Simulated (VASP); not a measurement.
# V3Si2 (P-3m1) in VASP: notebook, part 2 of 2

VASP 6.6.1. Earlier steps stand in the parts before.

## (5) Relaxation of cell and atoms, PBE

INCAR reads:

```
  PREC = Accurate
  ENCUT = 600
  EDIFF = 1E-6
  ISMEAR = 0
  SIGMA = 0.1
  LREAL = False
  LASPH = True
  NELM = 80
  ALGO = Fast
  ISIF = 3
  LWAVE = False
  LCHARG = False
  GGA = PE
  IBRION = 2
  NSW = 100
  EDIFFG = -0.01
```

KPOINTS reads:

```
Automatic mesh
0
Gamma
  12 12 6
```

POSCAR reads:

```
V3Si2
1.0
    3.7619832234      0.0000000000      0.0000000000
   -1.8809916117      3.2579730401      0.0000000000
    0.0000000000      0.0000000000      6.0785539304
V Si
3 2
Direct
    0.0000000000      0.0000000000      0.0000000000
    0.3333333333      0.6666666667      0.6253910295
    0.6666666667      0.3333333333      0.3746089705
    0.3333333333      0.6666666667      0.2028778282
    0.6666666667      0.3333333333      0.7971221718
```

Potentials or basis: VASP PAW PBE potentials, release 64 (V_sv, Si).

Started as:

```console
$ cat potpaw_PBE.64/V_sv/POTCAR potpaw_PBE.64/Si/POTCAR > POTCAR
$ mpirun -np 1 vasp_std > vasp.out
```

OUTCAR:

```text
PREC = Accurate
   ENCUT = 600
   EDIFF = 1E-6
   ISMEAR = 0
   LREAL = False
   LASPH = True
   NELM = 80
   ISIF = 3
   GGA = PE
   IBRION = 2
   NSW = 100
   EDIFFG = -0.01

 ion  position               nearest neighbor table
   1  0.000  0.000  0.000-   4 2.50   5 2.50   5 2.50   4 2.50   5 2.50   4 2.50
   2  0.333  0.667  0.625-   5 2.41   5 2.41   5 2.41   4 2.57   3 2.65   3 2.65   3 2.65
   3  0.667  0.333  0.375-   4 2.41   4 2.41   4 2.41   5 2.57   2 2.65   2 2.65   2 2.65
   4  0.333  0.667  0.203-   3 2.41   3 2.41   3 2.41   1 2.50   1 2.50   1 2.50   2 2.57
   5  0.667  0.333  0.797-   2 2.41   2 2.41   2 2.41   1 2.50   1 2.50   1 2.50   3 2.57

  LATTYP: Found a hexagonal cell.
 ALAT       =     3.7619832234
 C/A-ratio  =     1.6157844332

  Lattice vectors:

 A1 = (   3.7619832234,   0.0000000000,   0.0000000000)
[... 308 lines left out ...]
  free energy    TOTEN  =       -37.87796574 eV

  energy without entropy =      -37.85298762  energy(sigma->0) =      -37.86547668

 E-fermi :   8.8613     XC(G=0): -11.6932

 val. band max:        8.8584609752   @ k =   0.2500   0.0833   0.1667
 cond. band min:       8.8620409547   @ k =   0.2500   0.0833   0.0000
 fundamental gap:      0.0035799794
 Fermi energy:         8.8612802243

 k-point     1 :       0.0000    0.0000    0.0000
  band No.  band energies     occupation
      1     -55.5652      2.00000
      2     -55.2392      2.00000
      3     -55.1405      2.00000
      4     -29.4388      2.00000
      5     -29.4175      2.00000
      6     -29.4175      2.00000
[... 733 lines left out ...]
     27       9.7501      0.00000
     28      10.0357      0.00000

 [... further k-points ...]

------------------------ aborting loop because EDIFF is reached ----------------------------------------

  FORCE on cell =-STRESS in cart. coord.  units (eV):
  Direction    XX          YY          ZZ          XY          YZ          ZX
  --------------------------------------------------------------------------------------
  -------------------------------------------------------------------------------------
  Total        0.0348933      0.0348933      0.0408817      0.0000000      0.0000000      0.0000000
  in kB        0.7494806      0.7494806      0.8781062      0.0000000      0.0000000      0.0000000
  external PRESSURE =       0.7923558 kB  Pullay stress =       0.0000000 kB
[... 20 lines left out ...]
  FREE ENERGIE OF THE ION-ELECTRON SYSTEM (eV)
  ---------------------------------------------------
  free  energy   TOTEN  =       -37.8779657370 eV

  energy  without entropy=      -37.8529876153  energy(sigma->0) =      -37.86547668

 reached required accuracy - stopping structural energy minimisation
```

OSZICAR:

```text
N       E                     dE             d eps       ncg     rms          rms(c)
DAV:   1     0.625578194284E+03    0.62558E+03   -0.27851E+04  5736   0.194E+03
DAV:   2    -0.454621889003E+01   -0.63012E+03   -0.62086E+03  5620   0.596E+02
DAV:   3    -0.437939638764E+02   -0.39248E+02   -0.37689E+02  7472   0.141E+02
[... 46 lines left out ...]
RMM:   4    -0.378779738652E+02    0.15336E-03   -0.28379E-04  5696   0.136E-01    0.284E-02
RMM:   5    -0.378779649635E+02    0.89017E-05   -0.18634E-04  5787   0.782E-02    0.216E-02
RMM:   6    -0.378779645784E+02    0.38510E-06   -0.51338E-05  5901   0.551E-02    0.836E-03
RMM:   7    -0.378779654068E+02   -0.82842E-06   -0.15233E-05  4977   0.225E-02    0.424E-03
RMM:   8    -0.378779657370E+02   -0.33026E-06   -0.46968E-06  4277   0.126E-02
   4 F= -.37877966E+02 E0= -.37865477E+02  d E =-.307592E-04
```

CONTCAR:

```text
V3Si2
   1.00000000000000
     3.7658247644964820    0.0000000000000000   -0.0000000000000000
    -1.8829123822482410    3.2612999122793109    0.0000000000000000
     0.0000000000000000    0.0000000000000000    6.0735293024096002
  V               Si
     3     2
Direct
     0.0000000000000000    1.0000000000000000    0.0000000000000000
     0.3333333332999970    0.6666666667000030    0.6249863617300376
     0.6666666667000030    0.3333333332999970    0.3750136382699624
     0.3333333332999970    0.6666666667000030    0.2029746698878107
     0.6666666667000030    0.3333333332999970    0.7970253301121893

  0.00000000E+00  0.00000000E+00  0.00000000E+00
  0.00000000E+00  0.00000000E+00  0.00000000E+00
  0.00000000E+00  0.00000000E+00  0.00000000E+00
  0.00000000E+00  0.00000000E+00  0.00000000E+00
  0.00000000E+00  0.00000000E+00  0.00000000E+00
```

Wall time 25 min (1 thread of Intel Xeon 8259CL, shared host); peak memory 0.36 GiB.

What came out:

```yaml
Free_energy: -37.8780 eV
Relaxed_volume: 14.92 Å³/atom
Relaxed_cell: a = 3.766 Å, b = 3.766 Å, c = 6.074 Å, α = 90.00°, β = 90.00°, γ = 120.00°
Space_group_after_relaxing_to_0.1_Å: P-3m1 (No. 164)
Energy_gained_by_relaxing: 0.0 meV/atom
Ionic_steps: 4
Pressure_after_relaxing: 0.1 GPa
Largest_force_after_relaxing: 0.010 eV/Å
Band_gap_on_the_k_mesh: zero (an odd number of electrons rules out a gap without spin polarisation)
```

Forces in eV/Å, atoms in the order of the input:
```
V    0.000  0.000  0.000
V    0.000  0.000  0.010
V    0.000  0.000 -0.010
Si   0.000  0.000  0.001
Si   0.000  0.000 -0.001
```

Step by step:
| step | energy change (eV) | largest force (eV/Å) | pressure (GPa) | volume (Å³) |
| --- | --- | --- | --- | --- |
| 1 | 0.0000 | 0.0456 | 0.20 | 74.50 |
| 2 | -0.0002 | 0.0114 | -0.18 | 74.70 |
| 3 | -0.0002 | 0.0128 | -0.09 | 74.65 |
| 4 | -0.0002 | 0.0098 | 0.08 | 74.59 |

Final structure:
```
V Si
1.0
     3.76582    0.00000    0.00000
    -1.88291    3.26130    0.00000
     0.00000    0.00000    6.07353
V Si
3 2
Direct
  0.00000 0.00000 0.00000
  0.33333 0.66667 0.62499
  0.66667 0.33333 0.37501
  0.33333 0.66667 0.20297
  0.66667 0.33333 0.79703
```

Levels at points of the mesh, in eV from the Fermi level:
```
           k point  band 19  band 20  band 21  band 22  band 23  band 24  band 25  band 26  band 27  band 28
(0.00, 0.00, 0.00)    -2.06    -1.62    -1.62    -1.56     0.28     0.28     0.36     1.04     1.05     1.17
(0.50, 0.00, 0.00)    -2.43    -2.06    -1.56    -0.79    -0.41     0.19     0.55     0.55     0.67     0.86
(0.00, 0.00, 0.50)    -1.52    -1.02    -0.88    -0.88    -0.39    -0.39    -0.12    -0.03    -0.03     1.39
(0.50, 0.00, 0.50)    -2.13    -2.04    -1.24    -0.79    -0.57     0.36     0.50     0.54     0.64     0.83
```

## (6) The runs side by side

| task | spin | cell | k mesh | cutoff (eV) | gap on the mesh (eV) | pressure (GPa) | largest force (eV/Å) |
| --- | --- | --- | --- | --- | --- | --- | --- |
| single point | off | a = 3.762, b = 3.762, c = 6.079 Å, angles 90.0, 90.0, 120.0°, 5 atoms, atomic positions A | 6 × 6 × 4 | 520 | none | 0.2 | 0.01 |
| single point | off | a = 3.765, b = 3.765, c = 6.074 Å, angles 90.0, 90.0, 120.0°, 5 atoms, atomic positions B | 12 × 12 × 6 | 520 | none | 0.1 | 0.01 |
| single point | collinear, ferromagnetic start | a = 3.677, b = 3.677, c = 5.720 Å, angles 90.0, 90.0, 120.0°, 5 atoms, atomic positions C | 6 × 6 × 4 | 520 | none | 29.4 | 3.68 |
| relaxation of cell and atoms | off | relaxed from a = 3.762, b = 3.762, c = 6.079 Å, angles 90.0, 90.0, 120.0°, 5 atoms, atomic positions A | 12 × 12 × 6 | 600 | none | 0.1 | 0.01 |

Alike in all rows: level PBE; potentials or basis VASP PAW PBE potentials, release 64 (V_sv, Si); smearing gaussian 0.1 eV.

Caveats: the cell stands under pressure (at least some runs); the moments typed at the start vanished in this run (at least some runs); forces of over 1 eV/Å act on the atoms, so gaps and moduli don't describe the material at rest (at least some runs).

Absolute energies hang on the potentials; compare differences alone.
